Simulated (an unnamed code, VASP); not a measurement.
**CaO: VASP beside the unnamed code**

```
CELL_PARAMETERS angstrom
3.31994 0.00000 0.00000
-1.65997 2.87515 0.00000
0.00000 0.00000 6.02711
ATOMIC_POSITIONS crystal
Ca 0.00000 0.00000 0.00000
Ca 0.00000 0.00000 0.50000
O 0.33333 0.66667 0.25000
O 0.66667 0.33333 0.75000
```

Change from the starting cell: uniaxial_z strain +3.7%.

Alike in both runs: task single point; functional r2SCAN; k mesh 12 × 12 × 4; no spin polarisation.

```csv
,VASP,unnamed code
version,VASP 6.6.1,unnamed code
potentials or method,"VASP PAW PBE potentials, release 64 (Ca_sv, O)","plane waves, PAW"
plane-wave cutoff (eV),520,500
occupations,"gaussian, width 0.01 eV",fixed
valence electrons in the cell,32,32
```

The unnamed code gave:

```
gap on the k mesh at the Fermi level (eV)                     : 4.12
pressure (GPa)                                                : -4.0
traceless stress, the component that is largest in VASP (GPa) : -6.42
```

Problem. What did VASP give for the same quantities?

Solution. gap on the k mesh at the Fermi level (eV): 4.12; pressure (GPa): -3.1; traceless stress, the component that is largest in VASP (GPa): -6.29.

VASP's potentials were made for PBE, not for r2SCAN.
